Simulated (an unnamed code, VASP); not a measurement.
# One calculation of Ga, two programs

Contents of INCAR:

```
SYSTEM = Ga
PREC = Accurate
ENCUT = 600
EDIFF = 1E-6
ISMEAR = -1
SIGMA = 0.05
LREAL = .FALSE.
LASPH = .TRUE.
NELM = 150
ALGO = Normal
ISIF = 3
LWAVE = .FALSE.
LCHARG = .FALSE.
MAGMOM = 0 0 0
LORBIT = 11
LSORBIT = .TRUE.
GGA_COMPAT = .FALSE.
LORBMOM = .TRUE.
GGA = PE
IBRION = 2
NSW = 45
EDIFFG = -0.005
```

Contents of KPOINTS:

```
Automatic mesh
0
G
  17 17 17
  0 0 0
```

Contents of POSCAR:

```
Ga
1.0
   -1.6872275156      1.6872275156      1.6872275156
    1.6872275156     -1.6872275156      1.6872275156
    1.6872275156      1.6872275156     -1.6872275156
Ga
1
Direct
    0.0000000000      0.0000000000      0.0000000000
```

Input for the unnamed code:

```yaml
crystal:
  lattice:
    - [-1.6872275156, 1.6872275156, 1.6872275156]
    - [1.6872275156, -1.6872275156, 1.6872275156]
    - [1.6872275156, 1.6872275156, -1.6872275156]
  atoms:
    - { symbol: Ga, position: [0.0, 0.0, 0.0] }
kpoints:
  mp_grid: { grid: [17, 17, 17] }
scf:
  occupations: { method: fermi_dirac, width: 0.05 }
hamiltonian:
  xc: pbe
  pseudopotentials: { kind: all_electron, lapw: { basis_error: 0.0005 } }
output:
  forces: true
  stress: true
  eigenvalues: true
  populations: true
relax:
  f_tol: 0.005
  max_steps: 25
  cell: {}
magnetization:
  noncollinear: true
  spin_orbit: true
```

Alike in both runs: task relaxation of cell and atoms; functional PBE; k mesh 17 × 17 × 17; occupations fermi-dirac, width 0.05 eV; non-collinear spin, spin-orbit coupling.

|  | VASP | unnamed code |
| --- | --- | --- |
| version | VASP 6.6.1 | unnamed code |
| potentials or method | VASP PAW PBE potentials, release 64 (Ga_d), cutoff 600 eV | all-electron LAPW |

```tsv
	VASP	unnamed code	unnamed code less VASP
relaxed volume (Å³/atom)	19.21	19.23	+0.020
relaxed length of the cell vector where the two differ most in proportion (Å)	2.922	2.923	+0.0010
```

The unnamed code ran all-electron here, and VASP with PAW potentials.

Noted on VASP's run: the relaxation stopped at its first step, so nothing moved.

Cost of the runs:

|  | unnamed code | VASP |
| --- | --- | --- |
| wall time | 80 s | not given |
| run on | 2 threads | 1 core |
| processor | Arm Neoverse V2 | Intel Xeon Platinum 8259CL (Skylake/Cascade Lake) |
| launch command | `dft run input.yaml --threads 2 --pin off --max-ram 6144MiB --backend cpu --events-out ev --progress --plain --runs-dir out` | `mpirun -np 1 vasp_ncl > vasp.out` |

Each run was timed once on a host shared with other jobs, which can slow it. The unnamed code's time covers its whole relaxation, of 3 steps. The unnamed code was a development build. These times show the scale of the cost.
